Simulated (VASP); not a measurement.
# ZrZnN (P-6m2) in VASP: notebook

The runs below take ZrZnN through single point, relaxation of cell and atoms, with PBE.

Everything below comes from runs of VASP 6.6.1. Logs are shortened: lines on timing, memory, paths and dates and some standing lists are left out, and cuts for length are marked.

## (1) The cell of the first run

The structure is hexagonal, space group P-6m2 (No. 187). Conventional cell: a = 3.385 Å, b = 3.385 Å, c = 4.391 Å, α = 90.00°, β = 90.00°, γ = 120.00°. Zr (site symmetry -6m2) has 3 N at 1.95 Å and 2 Zn at 2.20 Å within 2.6 Å. Within 3.0 Å of Zn (site symmetry -6m2) lie 2 Zr at 2.20 Å and 6 N at 2.94 Å. N (site symmetry -6m2) has 3 Zr at 1.95 Å within 2.6 Å.

The cell was generated, and may not be a known phase.

## (2) Single point, PBE

INCAR

```
PREC = Accurate ; ENCUT = 520
EDIFF = 1E-7 ; ISMEAR = 0
SIGMA = 0.1 ; LREAL = False
LASPH = True ; NELM = 80
ALGO = Normal ; ISIF = 2
LWAVE = False ; LCHARG = False
GGA = PE ; NBANDS = 22
```

KPOINTS

```
regular mesh
0
Gamma
  6 6 4
```

POSCAR

```
ZrZnN
1.0
    3.3853653500      0.0000000000      0.0000000000
   -1.6926826800      2.9318124000      0.0000000000
    0.0000000000      0.0000000000      4.3906478000
Zr Zn N
1 1 1
Direct
    0.3333333300      0.6666666700      0.5000000000
    0.3333333300      0.6666666700      0.0000000000
    0.0000000000      0.0000000000      0.5000000000
```

Potentials or basis: VASP PAW PBE potentials, release 64 (Zr_sv, Zn, N).

On the command line:

```bash
> cat potpaw_PBE.64/Zr_sv/POTCAR potpaw_PBE.64/Zn/POTCAR potpaw_PBE.64/N/POTCAR > POTCAR
> mpirun -np 1 vasp_std > vasp.out
```

OUTCAR:

```text
PREC = Accurate
   ENCUT = 520
   EDIFF = 1E-7
   ISMEAR = 0
   LREAL = False
   LASPH = True
   NELM = 80
   ISIF = 2
   GGA = PE

 ion  position               nearest neighbor table
   1  0.333  0.667  0.500-   3 1.95   3 1.95   3 1.95   2 2.20   2 2.20
   2  0.333  0.667  0.000-   1 2.20   1 2.20
   3  0.000  0.000  0.500-   1 1.95   1 1.95   1 1.95

  LATTYP: Found a hexagonal cell.
 ALAT       =     3.3853653500
 C/A-ratio  =     1.2969494711

  Lattice vectors:

 A1 = (   3.3853653500,   0.0000000000,   0.0000000000)
 A2 = (  -1.6926826800,   2.9318124000,   0.0000000000)
 A3 = (   0.0000000000,   0.0000000000,   4.3906478000)

Analysis of symmetry for initial positions (statically):
=====================================================================
 Subroutine PRICEL returns:
 Original cell was already a primitive cell.

 Routine SETGRP: Setting up the symmetry group for a
 hexagonal supercell.

 Subroutine GETGRP returns: Found 12 space group operations
 (whereof 12 operations were pure point group operations)
 out of a pool of 24 trial point group operations.

The static configuration has the point symmetry D_3h.

Analysis of symmetry for dynamics (positions and initial velocities):
=====================================================================
 Subroutine PRICEL returns:
 Original cell was already a primitive cell.

 Routine SETGRP: Setting up the symmetry group for a
 hexagonal supercell.

 Subroutine GETGRP returns: Found 12 space group operations
 (whereof 12 operations were pure point group operations)
 out of a pool of 24 trial point group operations.

The dynamic configuration has the point symmetry D_3h.

 Subroutine INISYM returns: Found 12 space group operations
 (whereof 12 operations are pure point group operations),
 and found     1 'primitive' translations

----------------------------------------------------------------------------------------

                                     Primitive cell

  volume of cell :      43.5783

  direct lattice vectors                    reciprocal lattice vectors
     3.385365350  0.000000000  0.000000000     0.295389093  0.170542972  0.000000000
    -1.692682680  2.931812400  0.000000000     0.000000000  0.341085944  0.000000000
     0.000000000  0.000000000  4.390647800     0.000000000  0.000000000  0.227756824

  length of vectors
     3.385365350  3.385365358  4.390647800     0.341085945  0.341085944  0.227756824

  position of ions in fractional coordinates (direct lattice)
     0.333333330  0.666666670  0.500000000
     0.333333330  0.666666670  0.000000000
     0.000000000  0.000000000  0.500000000

  ion indices of the primitive-cell ions
   primitive index   ion index
                 1           1
                 2           2
                 3           3

----------------------------------------------------------------------------------------

 KPOINTS: regular mesh

Automatic generation of k-mesh.
 Grid dimensions read from file:
 generate k-points for:    6    6    4

 Generating k-lattice:

  Cartesian coordinates                     Fractional coordinates (reciprocal lattice)
     0.049231515  0.028423829  0.000000000     0.166666667 -0.000000000  0.000000000
     0.000000000  0.056847657  0.000000000     0.000000000  0.166666667  0.000000000
     0.000000000  0.000000000  0.056939206     0.000000000  0.000000000  0.250000000

  Length of vectors
     0.056847657  0.056847657  0.056939206

  Shift w.r.t. Gamma in fractional coordinates (k-lattice)
     0.000000000  0.000000000  0.000000000

 Subroutine IBZKPT returns following result:
 ===========================================

 Found     21 irreducible k-points:

 Following reciprocal coordinates:
            Coordinates               Weight
  0.000000  0.000000  0.000000      1.000000
  0.166667  0.000000  0.000000      6.000000
  0.333333  0.000000  0.000000      6.000000
  0.500000  0.000000  0.000000      3.000000
  0.166667  0.166667  0.000000      6.000000
  0.333333  0.166667  0.000000     12.000000
[... 13 lines left out ...]
  0.333333  0.166667  0.500000     12.000000
  0.333333  0.333333  0.500000      2.000000
   k-points           NKPTS =     21   k-points in BZ     NKDIM =     21   number of bands    NBANDS=     22
   number of dos      NEDOS =    301   number of ions     NIONS =      3
   total plane-waves  NPLWV =  28224
   dimension x,y,z NGX =    28 NGY =   28 NGZ =   36
   dimension x,y,z NGXF=    56 NGYF=   56 NGZF=   72
   ions per type =               1   1   1
   NGX,Y,Z   is equivalent  to a cutoff of  13.75, 13.75, 13.63 a.u.
   NGXF,Y,Z  is equivalent  to a cutoff of  27.50, 27.50, 27.26 a.u.
 SYSTEM =  unknown system
   PREC   = accura    normal or accurate (medium, high low for compatibility)
   ISTART =      0    job   : 0-new  1-cont  2-samecut
   ICHARG =      2    charge: 1-file 2-atom 10-const
   ISPIN  =      1    spin polarized calculation?
   LNONCOLLINEAR =      F non collinear calculations
   LSORBIT =      F    spin-orbit coupling
   LASPH  =      T    aspherical Exc in radial PAW
   ENCUT  =  520.0 eV  38.22 Ry    6.18 a.u.   6.29  6.29  8.16*2*pi/ulx,y,z
   NELM   =     80;   NELMIN=  2; NELMDL= -5     # of ELM steps
   EDIFF  = 0.1E-06   stopping-criterion for ELM
   LREAL  =      F    real-space projection
   EDIFFG = 0.1E-05   stopping-criterion for IOM
   NSW    =      0    number of steps for IOM
   IBRION =     -1    ionic relax: 0-MD 1-quasi-New 2-CG
   NFREE  =      0    steps in history (QN), initial steepest desc. (CG)
   ISIF   =      2    stress and relaxation
   ISYM   =      2    0-nonsym 1-usesym 2-fastsym
   POTIM  = 0.5000    time-step for ionic-motion
   TEBEG  =    0.0;   TEEND  =   0.0 temperature during run
   PSTRESS=    0.0 pullay stress
   NELECT =      29.0000    total number of electrons
   NUPDOWN=      -1.0000    fix difference up-down
   EMIN   =  10.00;   EMAX   =-10.00  energy-range for DOS
   EFERMI =   0.00;   METHOD = LEGACY
   ISMEAR =     0;   SIGMA  =   0.10  broadening in eV -4-tet -1-fermi 0-gaus
   EFERMI_NEDOS =   21; number of points for ismear=-14 and -15
   IALGO  =     38    algorithm
   IMIX   =      4    mixing-type and parameters
     AMIX     =   0.40;   BMIX     =  1.00
     AMIX_MAG =   1.60;   BMIX_MAG =  1.00
[... 3 lines left out ...]
   LORBIT       =      0    0 simple, 1 ext, 2 COOP (PROOUT), +10 PAW based schemes
   GGA     = PE    functional components
   LHFCALC =     F    Hartree Fock is set to
   AEXX    =    0.0000 exact exchange contribution
   IVDW    =     0    specifies the selected vdW correction
   LEPSILON=     F    determine dielectric tensor
   LRPA    =     F    only Hartree local field effects (RPA)
 non-spin polarized calculation
 Gauss-broadening in eV      SIGMA  =   0.10
  energy-cutoff  :      520.00
  volume of cell :       43.58
 maximum number of plane-waves:      1184
 NGX is ok and might be reduce to    28

 number of electron      28.9999992 magnetization

 Free energy of the ion-electron system (eV)
  ---------------------------------------------------
  ext. energy  EPLUGINS =         0.00000000
  ---------------------------------------------------
  free energy    TOTEN  =       -15.63307489 eV

  energy without entropy =      -15.62345415  energy(sigma->0) =      -15.62826452

 E-fermi :   6.5593     XC(G=0): -11.2362

 val. band max:        6.5570652523   @ k =   0.3333   0.1667   0.5000
 cond. band min:       6.5596354869   @ k =   0.3333   0.3333   0.0000
 fundamental gap:      0.0025702346
 Fermi energy:         6.5592783332

 k-point     1 :       0.0000    0.0000    0.0000
  band No.  band energies     occupation
      1     -41.5137      2.00000
      2     -20.1497      2.00000
      3     -19.5230      2.00000
      4     -19.5230      2.00000
      5      -8.1809      2.00000
      6      -2.2176      2.00000
[... 14 lines left out ...]
     21      15.4260      0.00000
     22      17.5696      0.00000

 k-point     2 :       0.1667    0.0000    0.0000
  band No.  band energies     occupation
      1     -41.4951      2.00000
      2     -20.1264      2.00000
      3     -19.7832      2.00000
      4     -19.5740      2.00000
      5      -7.7333      2.00000
      6      -2.2149      2.00000
[... 14 lines left out ...]
     21      14.7529      0.00000
     22      16.6229      0.00000

 k-point     3 :       0.3333    0.0000    0.0000
  band No.  band energies     occupation
      1     -41.4575      2.00000
      2     -20.2589      2.00000
      3     -20.0792      2.00000
      4     -19.6736      2.00000
      5      -6.9553      2.00000
      6      -2.2117      2.00000
[... 14 lines left out ...]
     21      14.5340      0.00000
     22      14.6625      0.00000

 k-point     4 :       0.5000    0.0000    0.0000
  band No.  band energies     occupation
      1     -41.4385      2.00000
      2     -20.4787      2.00000
      3     -20.0554      2.00000
      4     -19.7224      2.00000
      5      -6.6379      2.00000
      6      -2.2099      2.00000
[... 14 lines left out ...]
     21      14.1299      0.00000
     22      14.8743      0.00000

 k-point     5 :       0.1667    0.1667    0.0000
  band No.  band energies     occupation
      1     -41.4669      2.00000
      2     -20.1087      2.00000
      3     -20.0911      2.00000
      4     -19.6896      2.00000
      5      -7.1085      2.00000
      6      -2.2129      2.00000
[... 14 lines left out ...]
     21      14.5942      0.00000
     22      15.2549      0.00000

 k-point     6 :       0.3333    0.1667    0.0000
  band No.  band energies     occupation
      1     -41.4385      2.00000
      2     -20.3900      2.00000
      3     -20.0555      2.00000
      4     -19.8269      2.00000
      5      -6.5423      2.00000
      6      -2.2117      2.00000
[... 14 lines left out ...]
     21      13.7388      0.00000
     22      16.1398      0.00000

 k-point     7 :       0.3333    0.3333    0.0000
  band No.  band energies     occupation
      1     -41.4290      2.00000
      2     -20.3749      2.00000
      3     -20.0436      2.00000
      4     -19.9903      2.00000
      5      -6.2866      2.00000
      6      -2.2129      2.00000
[... 249 lines left out ...]
      6      -1.5448      2.00000
[... 14 lines left out ...]
     21      15.1200      0.00000
     22      17.1131      0.00000

 k-point    18 :       0.5000    0.0000    0.5000
  band No.  band energies     occupation
      1     -41.4277      2.00000
      2     -20.4822      2.00000
      3     -20.2272      2.00000
      4     -19.7283      2.00000
      5      -6.5917      2.00000
      6      -1.5770      2.00000
[... 14 lines left out ...]
     21      16.4998      0.00000
     22      16.8461      0.00000

 k-point    19 :       0.1667    0.1667    0.5000
  band No.  band energies     occupation
      1     -41.4561      2.00000
      2     -20.2649      2.00000
      3     -20.1131      2.00000
      4     -19.6954      2.00000
      5      -7.0502      2.00000
      6      -1.5207      2.00000
[... 14 lines left out ...]
     21      14.9233      0.00000
     22      15.0372      0.00000

 k-point    20 :       0.3333    0.1667    0.5000
  band No.  band energies     occupation
      1     -41.4277      2.00000
      2     -20.3938      2.00000
      3     -20.2273      2.00000
      4     -19.8324      2.00000
      5      -6.4970      2.00000
      6      -1.5580      2.00000
[... 14 lines left out ...]
     21      14.3824      0.00000
     22      16.3689      0.00000

 k-point    21 :       0.3333    0.3333    0.5000
  band No.  band energies     occupation
      1     -41.4182      2.00000
      2     -20.3789      2.00000
      3     -20.2148      2.00000
      4     -19.9952      2.00000
      5      -6.2457      2.00000
      6      -1.5435      2.00000
[... 14 lines left out ...]
     21      13.4307      0.00000
     22      17.5339      0.00000

------------------------ aborting loop because EDIFF is reached ----------------------------------------

  FORCE on cell =-STRESS in cart. coord.  units (eV):
  Direction    XX          YY          ZZ          XY          YZ          ZX
  --------------------------------------------------------------------------------------
  -------------------------------------------------------------------------------------
  Total        9.1055442      9.1055443     29.4986391     -0.0000000      0.0000000     -0.0000000
  in kB      334.7697189    334.7697202   1084.5316743     -0.0000006      0.0000000     -0.0000000
  external PRESSURE =     584.6903711 kB  Pullay stress =       0.0000000 kB

 VOLUME and BASIS-vectors are now :
 -----------------------------------------------------------------------------
  energy-cutoff  :      520.00
  volume of cell :       43.58
      direct lattice vectors                 reciprocal lattice vectors
     3.385365350  0.000000000  0.000000000     0.295389093  0.170542972  0.000000000
    -1.692682680  2.931812400  0.000000000     0.000000000  0.341085944  0.000000000
     0.000000000  0.000000000  4.390647800     0.000000000  0.000000000  0.227756824

 POSITION                                       TOTAL-FORCE (eV/Angst)
 -----------------------------------------------------------------------------------
     -0.00000      1.95454      2.19532         0.000000     -0.000000      0.000000
     -0.00000      1.95454      0.00000         0.000000      0.000000      0.000000
      0.00000      0.00000      2.19532        -0.000000     -0.000000      0.000000
 -----------------------------------------------------------------------------------
    total drift:                                0.000034     -0.000019     -0.000000

  FREE ENERGIE OF THE ION-ELECTRON SYSTEM (eV)
  ---------------------------------------------------
  free  energy   TOTEN  =       -15.6330748887 eV

  energy  without entropy=      -15.6234541458  energy(sigma->0) =      -15.62826452
```

Run time: 53 s. Hardware: 1 thread of AMD EPYC 7R13, shared host; peak memory 0.18 GiB.

Results:

```
Free energy            : -15.6331 eV
Pressure               : 58.5 GPa
Band gap on the k mesh : zero (an odd number of electrons rules out a gap without spin polarisation)
```

Levels at points of the mesh, in eV from the Fermi level:
```
           k point  band 12  band 13  band 14  band 15  band 16  band 17
(0.00, 0.00, 0.00)    -5.12    -5.12    -3.07     3.30     3.30     3.91
(0.50, 0.00, 0.00)    -3.76    -3.29    -2.32    -0.23     2.58     3.29
(0.00, 0.00, 0.50)    -5.16    -5.16    -1.27    -0.21     1.89     1.89
(0.50, 0.00, 0.50)    -4.03    -2.28    -1.44    -0.22     0.79     1.93
```

Caveat: the stress differs along the axes, from 33 to 108 GPa.

## (3) Single point, PBE

This run uses another cell than the first one, of 21.84 Å³/atom.

INCAR

```
PREC = Accurate
ENCUT = 520
EDIFF = 1E-6
ISMEAR = 0
SIGMA = 0.1
LREAL = False
LASPH = True
NELM = 80
ALGO = Normal
ISIF = 2
LWAVE = False
LCHARG = False
GGA = PE
NBANDS = 22
```

KPOINTS is that of step 2.

POSCAR

```
ZrZnN
1.0
    3.5599430192      0.0000000030      0.0000000000
   -1.7799715122      3.0830010891      0.0000000000
    0.0000000000      0.0000000000      5.9701118497
Zr Zn N
1 1 1
Direct
    0.3333333333      0.6666666667      0.5000000000
    0.3333333333      0.6666666667      0.0000000000
    0.0000000000      0.0000000000      0.5000000000
```

Potentials or basis: VASP PAW PBE potentials, release 64 (Zr_sv, Zn, N).

On the command line:

```bash
> cat potpaw_PBE.64/Zr_sv/POTCAR potpaw_PBE.64/Zn/POTCAR potpaw_PBE.64/N/POTCAR > POTCAR
> mpirun -np 1 vasp_std > vasp.out
```

It took 65 s on 1 thread of AMD EPYC 7R13, shared host; peak memory 0.2 GiB.

It converged, with:

* Free energy: -19.2646 eV
* Pressure: 0.2 GPa
* Band gap on the k mesh: zero (an odd number of electrons rules out a gap without spin polarisation)

Stress tensor (GPa, compression positive):
```
0.26 0.00 0.00
0.00 0.26 0.00
0.00 0.00 0.15
```

Levels at points of the mesh, in eV from the Fermi level:
| k point | band 13 | band 14 | band 15 | band 16 | band 17 | band 18 |
| --- | --- | --- | --- | --- | --- | --- |
| (0.00, 0.00, 0.00) | -5.03 | -3.37 | 1.78 | 2.19 | 2.19 | 2.55 |
| (0.50, 0.00, 0.00) | -2.90 | -2.77 | -0.30 | 1.59 | 1.67 | 1.87 |
| (0.00, 0.00, 0.50) | -5.03 | -2.07 | -1.85 | 2.07 | 2.07 | 2.97 |
| (0.50, 0.00, 0.50) | -2.77 | -2.20 | -0.56 | 0.48 | 1.37 | 1.58 |

## (4) Relaxation of cell and atoms, PBE

INCAR

```
ALGO     = Normal         # electronic algorithm
EDIFF    = 1E-6           # SCF threshold, eV
EDIFFG   = -0.04          # ionic threshold
ENCUT    = 600            # plane-wave cutoff, eV
GGA      = PE             # functional
IBRION   = 2              # ionic algorithm
ISIF     = 3              # what is computed and relaxed
ISMEAR   = 0              # smearing method
LASPH    = T              # aspherical terms in the spheres
LCHARG   = F              # write CHGCAR
LREAL    = F              # projectors in reciprocal space
LWAVE    = F              # write WAVECAR
NELM     = 80             # most SCF steps
NSW      = 90             # ionic steps
PREC     = Accurate       # precision mode
SIGMA    = 0.1            # smearing width, eV
```

KPOINTS

```
k-points
0
Gamma
  6 6 4
```

POSCAR

```
ZrZnN
1.0
    3.3853653500      0.0000000000      0.0000000000
   -1.6926826800      2.9318124000      0.0000000000
    0.0000000000      0.0000000000      4.3906478000
Zr Zn N
1 1 1
Direct
    0.3333333300      0.6666666700      0.5000000000
    0.3333333300      0.6666666700      0.0000000000
    0.0000000000      0.0000000000      0.5000000000
```

On the command line:

```bash
> cat potpaw_PBE.64/Zr_sv/POTCAR potpaw_PBE.64/Zn/POTCAR potpaw_PBE.64/N/POTCAR > POTCAR
> mpirun -np 1 vasp_std > vasp.out
```

Run time: 5.2 min. Hardware: 1 thread of AMD EPYC 7R13, shared host; peak memory 0.19 GiB.

It converged, with:

```
Free energy                           : -19.2030 eV
Relaxed volume                        : 21.43 Å³/atom
Relaxed cell                          : a = 3.566 Å, b = 3.566 Å, c = 5.837 Å, α = 90.00°, β = 90.00°, γ = 120.00°
Space group after relaxing (to 0.1 Å) : P-6m2 (No. 187)
Energy gained by relaxing             : 1189.4 meV/atom
Ionic steps                           : 11
Pressure after relaxing               : 0.0 GPa
Band gap on the k mesh                : zero (an odd number of electrons rules out a gap without spin polarisation)
```

The path:
```tsv
step	energy change (eV)	largest force (eV/Å)	pressure (GPa)	volume (Å³)
1	0.0000	0.0000	58.39	43.58
2	-2.4887	0.0000	-14.33	84.37
3	-3.4800	0.0000	-2.21	63.63
4	-3.4787	0.0000	-3.16	64.42
5	-3.5468	0.0000	3.10	61.76
6	-3.5572	0.0000	1.14	62.47
7	-3.5645	0.0000	0.27	63.43
8	-3.5664	0.0000	-0.82	64.71
9	-3.5668	0.0000	-0.48	64.30
10	-3.5677	0.0000	0.18	64.27
11	-3.5681	0.0000	-0.03	64.28
```

Final structure:
```
Zr Zn N
1.0
     3.56591    0.00000    0.00000
    -1.78296    3.08817    0.00000
     0.00000    0.00000    5.83738
Zr Zn N
1 1 1
Direct
  0.33333 0.66667 0.50000
  0.33333 0.66667 0.00000
  0.00000 0.00000 0.50000
```

Levels at points of the mesh, in eV from the Fermi level:
```csv
k point,band 13,band 14,band 15,band 16,band 17,band 18
"(0.00, 0.00, 0.00)",-5.01,-3.36,1.93,2.19,2.19,2.70
"(0.50, 0.00, 0.00)",-3.01,-2.78,-0.33,1.59,1.69,1.92
"(0.00, 0.00, 0.50)",-5.01,-2.09,-1.75,2.02,2.02,2.96
"(0.50, 0.00, 0.50)",-2.78,-2.25,-0.64,0.54,1.31,1.58
```

Caveat: the volume moved by over 15 % at a fixed basis, so the end points are rough.

## (5) Summary

| task | cell | cutoff (eV) | gap on the mesh (eV) | pressure (GPa) |
| --- | --- | --- | --- | --- |
| single point | a = 3.385, b = 3.385, c = 4.391 Å, angles 90.0, 90.0, 120.0°, 3 atoms | 520 | none | 58.5 |
| single point | a = 3.560, b = 3.560, c = 5.970 Å, angles 90.0, 90.0, 120.0°, 3 atoms | 520 | none | 0.2 |
| relaxation of cell and atoms | relaxed from a = 3.385, b = 3.385, c = 4.391 Å, angles 90.0, 90.0, 120.0°, 3 atoms | 600 | none | 0.0 |

Alike in all rows: level PBE; potentials or basis VASP PAW PBE potentials, release 64 (Zr_sv, Zn, N); no spin polarisation; k mesh 6 × 6 × 4; smearing gaussian 0.1 eV.

Caveats: the stress differs along the axes, from 33 to 108 GPa (at least some runs); the volume moved by over 15 % at a fixed basis, so the end points are rough (at least some runs).

Total energies depend on the potentials used, so only differences within one code and one set of settings carry meaning.

The gap in the log of VASP goes by the Fermi energy; the results here count the filled bands.